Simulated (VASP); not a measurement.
# MgAs2C (P3m1) in VASP: single point with LDA

Aim: the single point of MgAs2C with LDA.

Everything below comes from runs of VASP 6.6.1. Logs are shortened: lines on timing, memory, paths and dates and some standing lists are left out, and cuts for length are marked.

## 1. The cell of the first run

It takes space group P3m1 (No. 156, trigonal). The conventional cell has a = 3.076 Å, b = 3.076 Å, c = 8.729 Å, α = 90.00°, β = 90.00°, γ = 120.00°. Within 3.8 Å of Mg (site symmetry 3m) lie 4 As at 2.88 to 3.44 Å and 6 Mg at 3.08 Å. Within 2.6 Å of C (site symmetry 3m) lie 4 As at 1.99 to 2.00 Å. As (site symmetry 3m) has 3 C at 2.00 Å within 2.6 Å. Within 2.6 Å of As (site symmetry 3m) lie 1 C at 1.99 Å.

## 2. Single point, LDA

INCAR reads:

```
PREC = Accurate
ENCUT = 600
EDIFF = 1E-6
ISMEAR = -1
SIGMA = 0.02
LREAL = False
LASPH = True
NELM = 120
ALGO = Normal
ISIF = 2
LWAVE = False
LCHARG = False
NBANDS = 16
GGA_COMPAT = False
```

KPOINTS reads:

```
regular mesh
0
Gamma
  6 6 2
```

POSCAR reads:

```
MgAs2C
1.0
    3.0759791328      0.0000000000      0.0000000000
   -1.5379895664      2.6638760705      0.0000000000
    0.0000000000      0.0000000000      8.7288447403
Mg C As
1 1 2
Direct
    0.3333333333      0.6666666667      0.0804416479
    0.6666666667      0.3333333333      0.5154381519
    0.3333333333      0.6666666667      0.4109542444
    0.6666666667      0.3333333333      0.7431659558
```

Potentials or basis: VASP PAW LDA potentials, release 64 (Mg, C, As).

On the command line:

```
$ cat potpaw_LDA.64/Mg/POTCAR potpaw_LDA.64/C/POTCAR potpaw_LDA.64/As/POTCAR > POTCAR
$ mpirun -np 1 vasp_std > vasp.out
```

OUTCAR:

```text
PREC = Accurate
   ENCUT = 600
   EDIFF = 1E-6
   ISMEAR = -1
   LREAL = False
   LASPH = True
   NELM = 120
   ISIF = 2

 ion  position               nearest neighbor table
   1  0.333  0.667  0.080-   3 2.88
   2  0.667  0.333  0.515-   4 1.99   3 2.00   3 2.00   3 2.00
   3  0.333  0.667  0.411-   2 2.00   2 2.00   2 2.00   1 2.88
   4  0.667  0.333  0.743-   2 1.99

  LATTYP: Found a hexagonal cell.
 ALAT       =     3.0759791328
 C/A-ratio  =     2.8377451093

  Lattice vectors:

 A1 = (   3.0759791328,   0.0000000000,   0.0000000000)
 A2 = (  -1.5379895664,   2.6638760705,   0.0000000000)
 A3 = (   0.0000000000,   0.0000000000,   8.7288447403)

Analysis of symmetry for initial positions (statically):
=====================================================================
 Subroutine PRICEL returns:
 Original cell was already a primitive cell.

 Routine SETGRP: Setting up the symmetry group for a
 hexagonal supercell.

 Subroutine GETGRP returns: Found  6 space group operations
 (whereof  6 operations were pure point group operations)
 out of a pool of 24 trial point group operations.

The static configuration has the point symmetry C_3v.

Analysis of symmetry for dynamics (positions and initial velocities):
=====================================================================
 Subroutine PRICEL returns:
 Original cell was already a primitive cell.

 Routine SETGRP: Setting up the symmetry group for a
 hexagonal supercell.

 Subroutine GETGRP returns: Found  6 space group operations
 (whereof  6 operations were pure point group operations)
 out of a pool of 24 trial point group operations.

The dynamic configuration has the point symmetry C_3v.

 Subroutine INISYM returns: Found  6 space group operations
 (whereof  6 operations are pure point group operations),
 and found     1 'primitive' translations

----------------------------------------------------------------------------------------

                                     Primitive cell

  volume of cell :      71.5244

  direct lattice vectors                    reciprocal lattice vectors
     3.075979133  0.000000000  0.000000000     0.325099735  0.187696419  0.000000000
    -1.537989566  2.663876071  0.000000000     0.000000000  0.375392839  0.000000000
     0.000000000  0.000000000  8.728844740     0.000000000  0.000000000  0.114562698

  length of vectors
     3.075979133  3.075979133  8.728844740     0.375392839  0.375392839  0.114562698

  position of ions in fractional coordinates (direct lattice)
     0.333333333  0.666666667  0.080441648
     0.666666667  0.333333333  0.515438152
     0.333333333  0.666666667  0.410954244
     0.666666667  0.333333333  0.743165956

  ion indices of the primitive-cell ions
   primitive index   ion index
                 1           1
                 2           2
                 3           3
                 4           4

----------------------------------------------------------------------------------------

 KPOINTS: regular mesh

Automatic generation of k-mesh.
 Grid dimensions read from file:
 generate k-points for:    6    6    2

 Generating k-lattice:

  Cartesian coordinates                     Fractional coordinates (reciprocal lattice)
     0.054183289  0.031282737  0.000000000     0.166666667  0.000000000  0.000000000
     0.000000000  0.062565473  0.000000000     0.000000000  0.166666667  0.000000000
     0.000000000  0.000000000  0.057281349     0.000000000  0.000000000  0.500000000

  Length of vectors
     0.062565473  0.062565473  0.057281349

  Shift w.r.t. Gamma in fractional coordinates (k-lattice)
     0.000000000  0.000000000  0.000000000

 Subroutine IBZKPT returns following result:
 ===========================================

 Found     14 irreducible k-points:

 Following reciprocal coordinates:
            Coordinates               Weight
  0.000000  0.000000  0.000000      1.000000
  0.166667 -0.000000  0.000000      6.000000
  0.333333  0.000000  0.000000      6.000000
  0.500000  0.000000  0.000000      3.000000
  0.166667  0.166667  0.000000      6.000000
  0.333333  0.166667  0.000000     12.000000
  0.333333  0.333333  0.000000      2.000000
  0.000000  0.000000  0.500000      1.000000
  0.166667 -0.000000  0.500000      6.000000
  0.333333  0.000000  0.500000      6.000000
  0.500000  0.000000  0.500000      3.000000
  0.166667  0.166667  0.500000      6.000000
  0.333333  0.166667  0.500000     12.000000
  0.333333  0.333333  0.500000      2.000000
   k-points           NKPTS =     14   k-points in BZ     NKDIM =     14   number of bands    NBANDS=     16
   number of dos      NEDOS =    301   number of ions     NIONS =      4
   total plane-waves  NPLWV =  54880
   dimension x,y,z NGX =    28 NGY =   28 NGZ =   70
   dimension x,y,z NGXF=    56 NGYF=   56 NGZF=  140
   ions per type =               1   1   2
   NGX,Y,Z   is equivalent  to a cutoff of  15.13, 15.13, 13.33 a.u.
   NGXF,Y,Z  is equivalent  to a cutoff of  30.27, 30.27, 26.66 a.u.
 SYSTEM =  unknown system
   PREC   = accura    normal or accurate (medium, high low for compatibility)
   ISTART =      0    job   : 0-new  1-cont  2-samecut
   ICHARG =      2    charge: 1-file 2-atom 10-const
   ISPIN  =      1    spin polarized calculation?
   LNONCOLLINEAR =      F non collinear calculations
   LSORBIT =      F    spin-orbit coupling
   LASPH  =      T    aspherical Exc in radial PAW
   ENCUT  =  600.0 eV  44.10 Ry    6.64 a.u.   6.14  6.14 17.43*2*pi/ulx,y,z
   NELM   =    120;   NELMIN=  2; NELMDL= -5     # of ELM steps
   EDIFF  = 0.1E-05   stopping-criterion for ELM
   LREAL  =      F    real-space projection
   EDIFFG = 0.1E-04   stopping-criterion for IOM
   NSW    =      0    number of steps for IOM
   IBRION =     -1    ionic relax: 0-MD 1-quasi-New 2-CG
   NFREE  =      0    steps in history (QN), initial steepest desc. (CG)
   ISIF   =      2    stress and relaxation
   ISYM   =      2    0-nonsym 1-usesym 2-fastsym
   POTIM  = 0.5000    time-step for ionic-motion
   TEBEG  =    0.0;   TEEND  =   0.0 temperature during run
   PSTRESS=    0.0 pullay stress
   NELECT =      16.0000    total number of electrons
   NUPDOWN=      -1.0000    fix difference up-down
   EMIN   =  10.00;   EMAX   =-10.00  energy-range for DOS
   EFERMI =   0.00;   METHOD = LEGACY
   ISMEAR =    -1;   SIGMA  =   0.02  broadening in eV -4-tet -1-fermi 0-gaus
   EFERMI_NEDOS =   21; number of points for ismear=-14 and -15
   IALGO  =     38    algorithm
   IMIX   =      4    mixing-type and parameters
     AMIX     =   0.40;   BMIX     =  1.00
     AMIX_MAG =   1.60;   BMIX_MAG =  1.00
  volume/ion in A,a.u.               =      17.88       120.67
  Fermi-wavevector in a.u.,A,eV,Ry     =   0.993795  1.878000 13.437499  0.987628
  Thomas-Fermi vector in A             =   2.125702
   LORBIT       =      0    0 simple, 1 ext, 2 COOP (PROOUT), +10 PAW based schemes
   GGA     = CA    functional components
   LHFCALC =     F    Hartree Fock is set to
   AEXX    =    0.0000 exact exchange contribution
   IVDW    =     0    specifies the selected vdW correction
   LEPSILON=     F    determine dielectric tensor
   LRPA    =     F    only Hartree local field effects (RPA)
 non-spin polarized calculation
  energy-cutoff  :      600.00
  volume of cell :       71.52
 maximum number of plane-waves:      2418
 NGX is ok and might be reduce to    28
   NGX = 13   NGY = 13   NGZ = 35

 number of electron      16.0000001 magnetization

 Free energy of the ion-electron system (eV)
  ---------------------------------------------------
  ext. energy  EPLUGINS =         0.00000000
  ---------------------------------------------------
  free energy    TOTEN  =       -20.73837128 eV

  energy without entropy =      -20.73016905  energy(sigma->0) =      -20.73427016

 E-fermi :   4.7825     XC(G=0):  -9.9686

 val. band max:        4.7508032210   @ k =   0.3333   0.1667   0.5000
 cond. band min:       4.7926605980   @ k =   0.3333   0.1667   0.0000
 fundamental gap:      0.0418573770
 Fermi energy:         4.7824984821

 k-point     1 :       0.0000    0.0000    0.0000
  band No.  band energies     occupation
      1     -12.4338      2.00000
      2      -8.2426      2.00000
      3      -3.5312      2.00000
      4       0.6937      2.00000
      5       1.0795      2.00000
      6       2.7122      2.00000
[... 8 lines left out ...]
     15      14.5441      0.00000
     16      15.8833      0.00000

 k-point     2 :       0.1667   -0.0000    0.0000
  band No.  band energies     occupation
      1     -11.9287      2.00000
      2      -7.7760      2.00000
      3      -3.1253      2.00000
      4       0.2201      2.00000
      5       1.0879      2.00000
      6       1.6469      2.00000
[... 8 lines left out ...]
     15      13.3331      0.00000
     16      14.0297      0.00000

 k-point     3 :       0.3333    0.0000    0.0000
  band No.  band energies     occupation
      1     -10.4725      2.00000
      2      -6.6061      2.00000
      3      -3.8580      2.00000
      4      -1.2780      2.00000
      5       0.9616      2.00000
      6       1.1925      2.00000
[... 8 lines left out ...]
     15      11.2490      0.00000
     16      12.9029      0.00000

 k-point     4 :       0.5000    0.0000    0.0000
  band No.  band energies     occupation
      1      -8.9047      2.00000
      2      -6.8150      2.00000
      3      -4.8535      2.00000
      4      -0.5130      2.00000
      5       0.2218      2.00000
      6       0.5456      2.00000
[... 8 lines left out ...]
     15      10.9027      0.00000
     16      12.6861      0.00000
[... 134 lines left out ...]
 k-point    12 :       0.1667    0.1667    0.5000
  band No.  band energies     occupation
      1     -10.9412      2.00000
      2      -6.9440      2.00000
      3      -2.9334      2.00000
      4      -1.0656      2.00000
      5       0.1686      2.00000
      6       0.5571      2.00000
[... 8 lines left out ...]
     15      11.9118      0.00000
     16      12.2797      0.00000

 k-point    13 :       0.3333    0.1667    0.5000
  band No.  band energies     occupation
      1      -9.1664      2.00000
      2      -6.2950      2.00000
      3      -4.6170      2.00000
      4      -1.3026      2.00000
      5       0.0275      2.00000
      6       0.5467      2.00000
[... 8 lines left out ...]
     15      10.8117      0.00000
     16      12.1427      0.00000

 k-point    14 :       0.3333    0.3333    0.5000
  band No.  band energies     occupation
      1      -7.8435      2.00000
      2      -6.9281      2.00000
      3      -4.3259      2.00000
      4      -2.7858      2.00000
      5       0.7359      2.00000
      6       0.8837      2.00000
[... 8 lines left out ...]
     15      11.3628      0.00000
     16      12.6727      0.00000

------------------------ aborting loop because EDIFF is reached ----------------------------------------

  FORCE on cell =-STRESS in cart. coord.  units (eV):
  Direction    XX          YY          ZZ          XY          YZ          ZX
  --------------------------------------------------------------------------------------
  -------------------------------------------------------------------------------------
  Total       -0.9707413     -0.9707413     -1.5797872      0.0000000      0.0000000     -0.0000000
  in kB      -21.7450252    -21.7450252    -35.3879172      0.0000000      0.0000000     -0.0000000
  external PRESSURE =     -26.2926559 kB  Pullay stress =       0.0000000 kB

 VOLUME and BASIS-vectors are now :
 -----------------------------------------------------------------------------
  energy-cutoff  :      600.00
  volume of cell :       71.52
      direct lattice vectors                 reciprocal lattice vectors
     3.075979133  0.000000000  0.000000000     0.325099735  0.187696419  0.000000000
    -1.537989566  2.663876071  0.000000000     0.000000000  0.375392839  0.000000000
     0.000000000  0.000000000  8.728844740     0.000000000  0.000000000  0.114562698

 POSITION                                       TOTAL-FORCE (eV/Angst)
 -----------------------------------------------------------------------------------
     -0.00000      1.77592      0.70216        -0.000000      0.000000      0.028749
      1.53799      0.88796      4.49918        -0.000000      0.000000      0.213747
     -0.00000      1.77592      3.58716        -0.000000     -0.000000     -0.066322
      1.53799      0.88796      6.48698         0.000000     -0.000000     -0.176174
 -----------------------------------------------------------------------------------
    total drift:                                0.000000      0.000000     -0.000527

  FREE ENERGIE OF THE ION-ELECTRON SYSTEM (eV)
  ---------------------------------------------------
  free  energy   TOTEN  =       -20.7383712757 eV

  energy  without entropy=      -20.7301690514  energy(sigma->0) =      -20.73427016
```

It took 41 s on 1 thread of Intel Xeon 8481C, shared host; peak memory 0.19 GiB.

Results:

```yaml
Free_energy: -20.7384 eV
Pressure: -2.6 GPa
Largest_force: 0.214 eV/Å
Band_gap_on_the_k_mesh: zero (bands 8 and 9 overlap by 2.51 eV)
```

Forces on the atoms (eV/Å):
```
Mg   0.000  0.000  0.029
C    0.000  0.000  0.214
As   0.000  0.000 -0.066
As   0.000  0.000 -0.176
```

Levels at points of the mesh, in eV from the Fermi level:
```csv
k point,band 5,band 6,band 7,band 8,band 9,band 10,band 11,band 12
"(0.00, 0.00, 0.00)",-3.70,-2.07,-2.07,2.48,3.40,3.93,3.93,5.20
"(0.50, 0.00, 0.00)",-4.56,-4.24,-2.89,-0.03,0.77,1.84,2.08,2.68
"(0.00, 0.00, 0.50)",-2.07,-2.07,-1.40,0.81,2.91,3.93,3.93,5.20
"(0.50, 0.00, 0.50)",-4.51,-4.24,-2.76,-0.63,0.87,1.55,2.08,3.88
```

Caveat: the k points lie up to 0.39 Å⁻¹ apart, too coarse for converged energies and pressures of a metal.

The gap in the log of VASP goes by the Fermi energy; the results here count the filled bands.